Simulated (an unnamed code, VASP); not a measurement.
# GaN in VASP and in the unnamed code

File INCAR:

```
SYSTEM = GaN
PREC = Accurate
ENCUT = 520
EDIFF = 1E-6
ISMEAR = 0
SIGMA = 0.05
LREAL = .False.
LASPH = .True.
NELM = 60
ALGO = Normal
ISIF = 2
LWAVE = .False.
LCHARG = .False.
GGA = PE
NBANDS = 16
```

The input KPOINTS:

```
regular mesh
0
Gamma
  12 12 12
  0 0 0
```

Contents of POSCAR:

```
GaN
1.0
   -0.2400838958      2.1607550620      2.1607550620
    2.1607550620     -0.2400838958      2.1607550620
    2.1607550620      2.1607550620     -0.2400838958
Ga N
1 1
Direct
    0.0000000000      0.0000000000      0.0000000000
    0.7500000000      0.7500000000      0.7500000000
```

Input for the unnamed code:

```yaml
crystal:
  lattice:
    - [-0.2400838958, 2.160755062, 2.160755062]
    - [2.160755062, -0.2400838958, 2.160755062]
    - [2.160755062, 2.160755062, -0.2400838958]
  atoms:
    - { symbol: Ga, position: [0.0, 0.0, 0.0] }
    - { symbol: "N", position: [0.75, 0.75, 0.75] }
basis:
  ecutwfc: 420
kpoints:
  mp_grid: { grid: [12, 12, 12] }
hamiltonian:
  xc: pbe
scf:
  occupations: { method: gaussian, width: 0.05 }
output:
  forces: true
  stress: true
  eigenvalues: true
```

Alike in both runs: task single point; functional PBE; k mesh 12 × 12 × 12; occupations gaussian, width 0.05 eV; no spin polarisation.

|  | VASP | unnamed code |
| --- | --- | --- |
| version | VASP 6.6.1 | unnamed code |
| potentials or method | VASP PAW PBE potentials, release 64 (Ga_d, N), cutoff 520 eV | scalar-relativistic, plane waves, PAW |
| valence electrons in the cell | 18 | 18 |

```tsv
	VASP	unnamed code	unnamed code less VASP
gap on the k mesh at the Fermi level (eV)	0.92	0.93	+0.001
least direct gap on the mesh (eV)	0.92	0.93	+0.001
pressure (GPa)	7.6	7.7	+0.06
traceless stress, the component that is largest in VASP (GPa)	22.22	22.48	+0.261
rms of the force components (eV/Å)	1.573	1.617	+0.0436
```

Atom by atom the forces differ by 0.044 eV/Å (rms over components). With one functional, cell and mesh, what is left measures potentials, basis and numerics.

Run times:

|  | VASP | unnamed code |
| --- | --- | --- |
| wall time | not given | 2.8 s |
| run on | 1 core | 1 thread |
| processor | Intel Xeon Platinum 8259CL (Skylake/Cascade Lake) | Intel Xeon 6975P-C (Granite Rapids) |
| launch command | `mpirun -np 1 vasp_std > vasp.out` | `dft run input.yaml --threads 1 --pin off --max-ram 2560MiB --backend cpu --events-out ev --progress --plain --runs-dir out` |

Each time is that of a single run on a shared host, so it is rough. A run may also have computed things that aren't shown. The unnamed code was a development build.
